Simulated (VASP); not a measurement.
Wanted: the native input for a VASP 6.6.1 run.

```yaml
Task: single point
Functional: PBEsol
Potentials_or_basis: VASP PAW PBE potentials, release 64 (Zn)
Cutoff: 500 eV
k_mesh: 14 × 14 × 7
Occupations: fermi-dirac, width 0.05 eV
Spin: no spin polarisation
Dipole_correction: no
Further_INCAR_settings: ALGO = Normal; EDIFF = 1e-06; NBANDS = 19
```

The structure of Zn lies in POSCAR:

```
Zn
1.0
    2.6876826345      0.0000000000      0.0000000000
   -1.3438413173      2.3276014388      0.0000000000
    0.0000000000      0.0000000000      4.9988883757
Zn
2
Direct
    0.3333333333      0.6666666667      0.2500000000
    0.6666666667      0.3333333333      0.7500000000
```

The input as run:

INCAR

```
SYSTEM = Zn
ALGO     = Normal         ! electronic algorithm
EDIFF    = 1E-6           ! SCF threshold, eV
ENCUT    = 500            ! plane-wave cutoff, eV
GGA      = PS             ! functional
GGA_COMPAT= .False.      
ISIF     = 2              ! what is computed and relaxed
ISMEAR   = -1             ! smearing method
LASPH    = .True.         ! aspherical terms in the spheres
LCHARG   = .False.        ! write CHGCAR
LREAL    = .False.        ! projectors in reciprocal space
LWAVE    = .False.        ! write WAVECAR
NBANDS   = 19             ! bands
NELM     = 120            ! most SCF steps
PREC     = Accurate       ! precision mode
SIGMA    = 0.05           ! smearing width, eV
```

KPOINTS

```
k-points
0
Gamma
  14 14 7
  0 0 0
```

Potentials or basis: VASP PAW PBE potentials, release 64 (Zn).

Command:

```bash
$ cat potpaw_PBE.64/Zn/POTCAR > POTCAR
$ mpirun -np 1 vasp_std > vasp.out
```

It gave:

```
Pressure               : -6.6 GPa
Band gap on the k mesh : zero (bands 12 and 13 overlap by 4.46 eV)
```

Caveat: the cell stands under tension; the PAW data sets were made with another functional, which shifts forces and pressure a little.

It took 56 s on 1 thread of Intel(R) Xeon(R) Processor (Emerald Rapids) (shared host), peak memory 0.17 GiB.
